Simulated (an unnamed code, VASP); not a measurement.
## Two plane-wave programs on CdS

```xyz
2
Lattice="0.0000 2.7715 2.7715 2.7715 0.0000 2.7715 2.7715 2.7715 0.0000" Properties=species:S:1:pos:R:3 pbc="T T T"
Cd    0.0000    0.0000    0.0000
S     2.7715    2.7715    2.7715
```

Alike in both runs: task single point; functional r2SCAN; k mesh 8 × 8 × 8; occupations fermi-dirac, width 0.05 eV; no spin polarisation.

|  | VASP | unnamed code |
| --- | --- | --- |
| version | VASP 6.6.1 | unnamed code |
| potentials or method | VASP PAW PBE potentials, release 64 (Cd_sv_GW, S) | unnamed-code PAW |
| plane-wave cutoff (eV) | 700 | 500 |
| valence electrons in the cell | 26 | 26 |

The unnamed code gave:

| Quantity | Value |
| --- | --- |
| gap on the k mesh at the Fermi level (eV) | 0.75 |
| least direct gap on the mesh (eV) | 2.04 |
| pressure (GPa) | -3.6 |

Question: Which values does VASP return?

Answer: gap on the k mesh at the Fermi level (eV): 0.75; least direct gap on the mesh (eV): 2.04; pressure (GPa): -3.7.

VASP's potentials were made for PBE, not for r2SCAN. With one functional, cell and mesh, what is left measures potentials, basis and numerics.

Cost of the runs:

|  | VASP | unnamed code |
| --- | --- | --- |
| wall time | not given | 2 s |
| run on | 1 core | 2 threads |
| processor | AMD EPYC 7R43 (Zen 3) | AMD EPYC 7R43 (Zen 3) |
| launch command | `mpirun -np 1 vasp_std > vasp.out` | `dft run input.yaml --threads 2 --pin off --max-ram 5632MiB --backend cpu --events-out ev --progress --plain --runs-dir out` |

Each time is that of a single run on a shared host, so it is rough. A time includes anything else that the run computed. The unnamed code was a development build. These times show the scale of the cost.
